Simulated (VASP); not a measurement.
Runs of VASP 6.6.1 on NiO. The structure is that of space group Fm-3m (No. 225), or close to it. The cells are those of the table. 

```tsv
task	level	cell	gap on the mesh (eV)	pressure (GPa)	moment (μB)
relaxation of the atoms	PBE	atoms relaxed from a = 3.008, b = 3.008, c = 2.963 Å, angles 60.5, 60.5, 59.0°, 2 atoms	none	-2.3	1.78
single point	PBE	a = 3.021 Å, angles 60.0°, 2 atoms	none	-6.6	1.85
single point	PBE	a = 2.982 Å, angles 60.0°, 2 atoms	none	-0.7	1.76
electric field gradients	PBEsol	a = 2.963 Å, angles 60.0°, 2 atoms	none	-9.4	(a)
electric field gradients	r2SCAN	a = 2.963 Å, angles 60.0°, 2 atoms	(b)	-0.1	2.00
single point	PBE	a = 2.963 Å, angles 60.0°, 2 atoms	none	2.7	1.72
single point	PBE	a = 2.919, b = 2.919, c = 2.963 Å, angles 59.5, 59.5, 61.0°, 2 atoms	none	8.8	1.62
```

Alike in all rows: potentials or basis VASP PAW PBE potentials, release 64 (Ni, O); spin collinear, ferromagnetic start; k mesh 19 × 19 × 19; cutoff (eV) 520; smearing fermi-dirac 0.05 eV.

Estimate the missing entries.

(a) 1.45; (b) 0.76.

Caveats: a cell with one magnetic atom can't hold antiferromagnetic order, which such compounds often take; semilocal functionals often make such compounds metallic where correlation or magnetic order opens a gap, which also shifts bond lengths (at least some runs); the cell stands under tension (at least some runs); the PAW data sets were made with another functional, which shifts forces and pressure a little (at least some runs); an odd mesh through Γ misses points on the zone boundary, where band edges can lie (at least some runs); the cell stands under pressure (at least some runs).

A gap of «none» marks levels without a gap at the run's occupations.

Time and hardware: 7 timed runs behind this (inputs of 2 atoms) took 32 s to 3.6 min of wall time each (median 1.8 min), on 1 to 4 MPI ranks of Intel Xeon 6975P-C (Granite Rapids) or Intel Xeon Platinum 8488C (Sapphire Rapids). Among them: PBE relaxation, 32 s on 4 MPI ranks; PBE single point (4 runs), 71 s to 2.3 min each on one MPI rank. Launch command of the longest: `mpirun -np 1 vasp_std > vasp.out`. Each time covers all that its run computed. The hosts were shared, so the times are rough.
